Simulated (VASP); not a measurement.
Write the native input for VASP 6.6.1 that does the following.

- Task: single point
- Functional: PBEsol
- Potentials or basis: VASP PAW PBE potentials, release 64 (Li_sv)
- Cutoff: 750 eV
- k mesh: 14 × 14 × 14
- Occupations: gaussian, width 0.05 eV
- Spin: no spin polarisation
- Dipole correction: no
- Further INCAR settings: ALGO = Normal; EDIFF = 1e-06; NBANDS = 8

The structure of Li lies in POSCAR:

```
Li
1.0
   -1.7450000000      1.7450000000      1.7450000000
    1.7450000000     -1.7450000000      1.7450000000
    1.7450000000      1.7450000000     -1.7450000000
Li
1
Direct
    0.0000000000      0.0000000000      0.0000000000
```

The input as run:

INCAR

```
ALGO = Normal
EDIFF = 1E-6
ENCUT = 750
GGA = PS
GGA_COMPAT = F
ISIF = 2
ISMEAR = 0
LASPH = T
LCHARG = T
LELF = T
LREAL = F
LVHAR = T
LWAVE = F
NBANDS = 8
NELM = 120
PREC = Accurate
SIGMA = 0.05
```

KPOINTS

```
k-points
0
Gamma
  14 14 14
```

Potentials or basis: VASP PAW PBE potentials, release 64 (Li_sv).

The run is started by

```bash
$ cat potpaw_PBE.64/Li_sv/POTCAR > POTCAR
$ mpirun -np 1 vasp_std > vasp.out
```

Results of the run:

```yaml
Pressure: -0.7 GPa
Band_gap_on_the_k_mesh: zero (an odd number of electrons rules out a gap without spin polarisation)
```

Caveat: the PAW data sets were made with another functional, which shifts forces and pressure a little.

Wall time 13 s on 1 thread of Intel Xeon 8481C, with other jobs on the host, peak memory 0.16 GiB.
